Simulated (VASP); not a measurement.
Set up this calculation in VASP 6.6.1, as the native input.

| Property | Result |
| --- | --- |
| Task | single point |
| Functional | LDA |
| Potentials or basis | VASP PAW LDA potentials, release 64 (W_sv) |
| Cutoff | 500 eV |
| k mesh | 18 × 18 × 18 |
| Occupations | fermi-dirac, width 0.05 eV |
| Spin | no spin polarisation |
| Dipole correction | no |
| Further INCAR settings | ALGO = Normal; EDIFF = 1e-06; NBANDS = 13 |

The structure of W lies in POSCAR:

```
W
1.0
    0.0000000000      1.9864163674      1.9864163674
    1.9864163674      0.0000000000      1.9864163674
    1.9864163674      1.9864163674      0.0000000000
W
1
Direct
    0.0000000000      0.0000000000      0.0000000000
```

This isn't the form of W at room conditions, which is bcc.

These files were run (other wordings do the same):

INCAR

```
SYSTEM = W
ALGO = Normal ; EDIFF = 1E-6
ENCUT = 500 ; GGA_COMPAT = .False.
ISIF = 2 ; ISMEAR = -1
LASPH = .True. ; LCHARG = .False.
LREAL = .False. ; LWAVE = .False.
NBANDS = 13 ; NELM = 120
PREC = Accurate ; SIGMA = 0.05
```

KPOINTS

```
k-points
0
Gamma
  18 18 18
  0 0 0
```

Potentials or basis: VASP PAW LDA potentials, release 64 (W_sv).

Command:

```bash
$ cat potpaw_LDA.64/W_sv/POTCAR > POTCAR
$ mpirun -np 1 vasp_std > vasp.out
```

It gave:

```json
{
  "Pressure": "1.8 GPa",
  "Band gap on the k mesh": "zero (bands 7 and 8 overlap by 4.11 eV)"
}
```

Caveat: spin-orbit coupling is left out, which moves the levels of the heavy elements.

Run time: 48 s on 1 thread of Intel Xeon 8481C, with other jobs on the host, peak memory 0.15 GiB.
